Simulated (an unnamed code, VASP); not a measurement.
Pb in VASP and in the unnamed code

INCAR

```
SYSTEM = Pb
ALGO = Fast ; EDIFF = 1E-7
EDIFFG = -0.02 ; ENCUT = 600
GGA = PE ; IBRION = 2
ISIF = 3 ; ISMEAR = 0
LASPH = .True. ; LCHARG = .False.
LREAL = .False. ; LWAVE = .False.
NELM = 100 ; NSW = 90
PREC = Accurate ; SIGMA = 0.1
```

KPOINTS

```
k-points
0
Gamma
  12 12 6
  0 0 0
```

POSCAR

```
Pb
1.0
    3.0386068135     -1.7503199600      0.0000000000
    3.0386068135      1.7503199600      0.0000000000
   -2.1154626375      0.0000000000      6.0952248674
Pb
2
Direct
    0.0914915900      0.0914915900      0.2737078000
    0.9085084100      0.9085084100      0.7262922000
```

Input for the unnamed code:

```yaml
crystal:
  lattice:
    - [3.0386068135, -1.75031996, 0.0]
    - [3.0386068135, 1.75031996, 0.0]
    - [-2.1154626375, 0.0, 6.0952248674]
  atoms:
    - { symbol: Pb, position: [0.09149159, 0.09149159, 0.2737078] }
    - { symbol: Pb, position: [0.90850841, 0.90850841, 0.7262922] }
basis:
  ecutwfc: 420
kpoints:
  mp_grid: { grid: [12, 12, 6] }
hamiltonian:
  xc: pbe
scf:
  occupations: { method: gaussian, width: 0.1 }
output:
  forces: true
  stress: true
  eigenvalues: true
relax:
  adjacent_minimum: "off"
  f_tol: 0.02
  max_steps: 70
  cell: { stress_tol: 0.1 }
```

Alike in both runs: task relaxation of cell and atoms; functional PBE; k mesh 12 × 12 × 6; occupations gaussian, width 0.1 eV; no spin polarisation.

|  | VASP | unnamed code |
| --- | --- | --- |
| version | VASP 6.6.1 | unnamed code |
| potentials or method | VASP PAW PBE potentials, release 64 (Pb_d) | scalar-relativistic, plane waves, PAW |
| plane-wave cutoff (eV) | 600 | 420 |
| valence electrons in the cell | 28 | 28 |

The unnamed code gave:

| Item | Value |
| --- | --- |
| gap on the k mesh at the Fermi level, each at its own relaxed structure (eV) | none |
| relaxed volume (Å³/atom) | 32.00 |
| relaxed length of the cell vector where the two differ most in proportion (Å) | 6.951 |

Problem. Which values does VASP return?

Solution. gap on the k mesh at the Fermi level, each at its own relaxed structure (eV): none; relaxed volume (Å³/atom): 33.29; relaxed length of the cell vector where the two differ most in proportion (Å): 6.581.

A gap of «none» marks a metal or a gap that the smearing closes.

Spin-orbit coupling is off throughout.

How long it took:

|  | VASP | unnamed code |
| --- | --- | --- |
| wall time | not given | 148 s |
| run on | 1 core | 2 threads |
| processor | virtual AMD Turin | Arm Neoverse V1 |
| launch command | `mpirun -np 1 vasp_std > vasp.out` | `dft run input.yaml --threads 2 --pin off --max-ram 5120MiB --backend cpu --events-out ev --progress --plain --runs-dir out` |

Each run was timed once on a shared host, so it is rough. The unnamed code's time covers its whole relaxation, of 19 steps. The unnamed code was a development build.
